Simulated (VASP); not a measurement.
WSO, 3 atoms in the cell. The structure is trigonal, space group R3m (No. 160). The conventional cell has a = 2.983 Å, b = 2.983 Å, c = 16.539 Å, α = 90.00°, β = 90.00°, γ = 120.00°. Within 2.8 Å of W (site symmetry 3m) lie 3 O at 2.09 Å and 3 S at 2.37 Å. S (site symmetry 3m) has 3 W at 2.37 Å and 4 O at 2.82 to 3.20 Å and 6 S at 2.98 Å within 3.3 Å. Within 3.0 Å of O (site symmetry 3m) lie 3 W at 2.09 Å and 1 S at 2.82 Å and 6 O at 2.98 Å. 

* Program: VASP 6.6.1
* Task: single point
* Functional: PBE
* Dispersion: D3(BJ)
* Potentials or basis: VASP PAW PBE potentials, release 64 (W_sv, S, O)
* Cutoff: 520 eV
* k mesh: 12 × 12 × 12
* Occupations: gaussian, width 0.02 eV
* Spin: no spin polarisation
* Dipole correction: no
* Further INCAR settings: ALGO = Normal; EDIFF = 1e-06; NBANDS = 20

Potentials or basis: VASP PAW PBE potentials, release 64 (W_sv, S, O).

Command:

```console
$ cat potpaw_PBE.64/W_sv/POTCAR potpaw_PBE.64/S/POTCAR potpaw_PBE.64/O/POTCAR > POTCAR
$ mpirun -np 1 vasp_std > vasp.out
```

Hardware: 1 thread of Intel(R) Xeon(R) 6975P-C (Granite Rapids) (shared host).

How long does it take, and how much memory?

Wall time 3.7 min on 1 thread of Intel(R) Xeon(R) 6975P-C (Granite Rapids) (shared host), peak memory 0.43 GiB. Counts: scf iterations 15, k points 189.
